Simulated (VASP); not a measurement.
# W: single point with PBE

W, a slab with vacuum:

```
W
1.0
     2.85472    0.00000    0.00000
     0.00000    4.03719    0.00000
     0.00000    0.00000   19.45703
W
4
Direct
  0.50000 0.50000 0.20558
  0.00000 0.00000 0.27894
  0.50000 0.50000 0.35139
  0.00000 0.00000 0.40895
```

* Program: VASP 6.6.1
* Task: single point
* Functional: PBE
* Potentials or basis: VASP PAW PBE potentials, release 64 (W_sv)
* Cutoff: 400 eV
* k mesh: 9 × 7 × 1
* Occupations: gaussian, width 0.1 eV
* Spin: no spin polarisation

The largest force is 2.229 eV/Å and the band gap on the k mesh is zero (bands 28 and 29 overlap by 0.59 eV).

Forces on the atoms (eV/Å):
```
W    0.000  0.000  2.200
W    0.000  0.000 -2.229
W    0.000  0.000 -0.086
W    0.000  0.000  0.114
```

Levels at points of the mesh, in eV from the Fermi level:
```csv
k point,band 25,band 26,band 27,band 28,band 29,band 30,band 31,band 32
"(0.00, 0.00, 0.00)",-0.95,-0.68,-0.67,-0.07,0.13,0.76,0.93,1.15
```

It took 6.5 min on 1 thread of AMD EPYC 7571, with other jobs on the host, peak memory 0.26 GiB.

Caveat: spin-orbit coupling is left out, which moves the levels of the heavy elements.
